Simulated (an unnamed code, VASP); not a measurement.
## Two plane-wave programs on MoS2

INCAR

```
SYSTEM = MoS2
ALGO = Normal
DIPOL = 0.5 0.5 0.294
EDIFF = 1E-6
ENCUT = 520
GGA = PE
IDIPOL = 3
ISIF = 2
ISMEAR = -1
LASPH = .TRUE.
LCHARG = .TRUE.
LDIPOL = .TRUE.
LELF = .TRUE.
LREAL = .FALSE.
LVACPOTAV = .TRUE.
LVHAR = .TRUE.
LWAVE = .FALSE.
NBANDS = 20
NELM = 100
PREC = Accurate
SIGMA = 0.02
```

Contents of KPOINTS:

```
k-points
0
G
  12 12 1
  0 0 0
```

POSCAR

```
MoS2
1.0
    3.1520395571      0.0000000000      0.0000000000
   -1.5760197785      2.7573195254      0.0000000000
    0.0000000000      0.0000000000     30.5725179208
Mo S
1 2
Direct
    0.3336534436      0.6673068873      0.2943820337
    0.6665066115      0.3330132230      0.3453239022
    0.6665066115      0.3330132230      0.2434401652
```

Input for the unnamed code:

```yaml
crystal:
  lattice:
    - [3.1520395571, 0.0, 0.0]
    - [-1.5760197785, 2.7573195254, 0.0]
    - [0.0, 0.0, 30.5725179208]
  atoms:
    - { symbol: Mo, position: [0.3336534436, 0.6673068873, 0.2943820337] }
    - { symbol: S, position: [0.6665066115, 0.333013223, 0.3453239022] }
    - { symbol: S, position: [0.6665066115, 0.333013223, 0.2434401652] }
  periodic: [true, true, false]
kpoints:
  mp_grid: { grid: [12, 12, 1] }
  band_path:
    path:
      - [0.0, 0.0, 0.0]
      - [0.5, 0.0, 0.0]
      - [0.3333333333, 0.3333333333, 0.0]
      - [0.330729, 0.333333, 0.0]
    npoints: 1
hamiltonian:
  xc: pbe
scf:
  occupations: { method: fermi_dirac, width: 0.02 }
  n_extra_bands: 4
output:
  forces: true
  stress: true
  eigenvalues: true
  write_density: true
  write_potential: true
  elf: true
  volumetric_format: npy
```

Change from the starting cell: uniaxial_x strain -1.0%.

Alike in both runs: task single point; functional PBE; k mesh 12 × 12 × 1; occupations fermi-dirac, width 0.02 eV; no spin polarisation.

|  | VASP | unnamed code |
| --- | --- | --- |
| version | VASP 6.6.1 | unnamed code |
| potentials or method | VASP PAW PBE potentials, release 64 (Mo_sv, S) | plane waves, PAW |
| plane-wave cutoff (eV) | 520 | 420 |
| valence electrons in the cell | 26 | 26 |

```csv
,VASP,unnamed code,unnamed code less VASP
gap on the k mesh at the Fermi level (eV),1.72,1.72,-0.005
rms of the force components (eV/Å),0.091,0.097,+0.0059
```

Atom by atom the forces differ by 0.006 eV/Å (rms over components). The functional is the same, so the differences come from potentials, cutoffs and numerics. The unnamed code's warnings: xc potential rough in thin density.

Cost of the runs:

|  | unnamed code | VASP |
| --- | --- | --- |
| wall time | 6.7 s | not given |
| run on | 4 threads | 1 core |
| processor | Arm Neoverse V2 | Intel Xeon Platinum 8488C (Sapphire Rapids) |
| launch command | `dft run input.yaml --threads 4 --pin off --max-ram 5529MiB --backend cpu --events-out ev --progress --plain --runs-dir out` | `mpirun -np 1 vasp_std > vasp.out` |

Each time is that of a single run on a shared host, so it is rough. A run may also have computed things that aren't shown. The unnamed code was a development build.
